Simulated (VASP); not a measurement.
Here is a VASP 6.6.1 calculation.

INCAR

```
ALGO = Normal ; EDIFF = 1E-6
ENCUT = 520 ; ISIF = 2
ISMEAR = -1 ; LASPH = True
LCHARG = False ; LREAL = False
LWAVE = False ; NBANDS = 12
NELM = 60 ; PREC = Accurate
SIGMA = 0.1
```

The input KPOINTS:

```
k-points
0
Gamma
  25 25 25
```

The input POSCAR:

```
Cr
1.0
    0.0000000000      1.7487075450      1.7487075450
    1.7487075450      0.0000000000      1.7487075450
    1.7487075450      1.7487075450      0.0000000000
Cr
1
Direct
    0.0000000000      0.0000000000      0.0000000000
```

Potentials or basis: VASP PAW LDA potentials, release 64 (Cr_pv).

The run is started by

```console
$ cat potpaw_LDA.64/Cr_pv/POTCAR > POTCAR
$ mpirun -np 1 vasp_std > vasp.out
```

Predict the band gap on the k mesh.

zero (bands 6 and 7 overlap by 3.37 eV).

Estimate the pressure.

12.4 GPa.

Caveat: the cell stands under pressure; the run has no spin polarisation. Spin polarisation is off, so any magnetic state and its effect on volume and gap are missing.

Cost: the LDA single point behind this took 64 s (wall time) on one MPI rank of Intel Xeon 8259CL. The host was shared with other jobs.
